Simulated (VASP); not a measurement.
Input of a VASP 6.6.1 run:

Contents of POSCAR:

```
C
1.0
    0.0000000000      1.8246452496      1.6911346216
    1.8246452496      0.0000000000      1.6911346216
    1.8246452496      1.8246452496      0.0000000000
C
2
Direct
    0.5000000000      0.5000000000      0.5000000000
    0.7500000000      0.7500000000      0.7500000000
```

The input INCAR.step1:

```
SYSTEM = C
  ALGO = Normal
  EDIFF = 1E-5
  ENCUT = 1430
  GGA = PE
  GGA_COMPAT = .False.
  ISMEAR = 0
  LASPH = .True.
  LCHARG = .False.
  LREAL = .False.
  LWAVE = .True.
  NBANDS = 11
  NELM = 120
  PREC = Accurate
  SIGMA = 0.05
```

The input INCAR.step2:

```
SYSTEM = C
  ALGO = Normal
  EDIFF = 1E-6
  ENCUT = 1430
  GGA_COMPAT = .False.
  ISIF = 2
  ISMEAR = 0
  ISTART = 1
  LASPH = .True.
  LCHARG = .True.
  LELF = .True.
  LMIXTAU = .True.
  LREAL = .False.
  LVHAR = .True.
  LWAVE = .False.
  METAGGA = R2SCAN
  NBANDS = 11
  NELM = 120
  PREC = Accurate
  SIGMA = 0.05
```

KPOINTS

```
k-points
0
Gamma
  12 12 12
  0 0 0
```

Potentials or basis: VASP PAW PBE potentials, release 64 (C_h).

Run with:

```console
$ cat potpaw_PBE.64/C_h/POTCAR > POTCAR
$ cp INCAR.step1 INCAR
$ mpirun -np 1 vasp_std > vasp.out
$ cp INCAR.step2 INCAR
$ mpirun -np 1 vasp_std > vasp.out
```

Task: Estimate the band gap on the k mesh.

Result: 2.43 eV (least direct gap 4.54 eV).

Task: Estimate the pressure.

Result: 0.4 GPa.

Stress tensor (GPa, compression positive):
```
-22.78   0.00   0.00
  0.00 -22.78   0.00
  0.00   0.00  46.83
```

Caveat: the cell differs from its parent crystal (strain +0.025 along x and y, -0.050 along z); the stress differs along the axes, from -23 to 47 GPa; the PAW data sets were made with another functional, which shifts forces and pressure a little. A k mesh can miss the band edges.

The r2SCAN single point behind this (2 atoms in its input) took 3.1 min of wall time on one MPI rank of AMD EPYC 7R13 (Zen 3). The host was shared with other jobs.
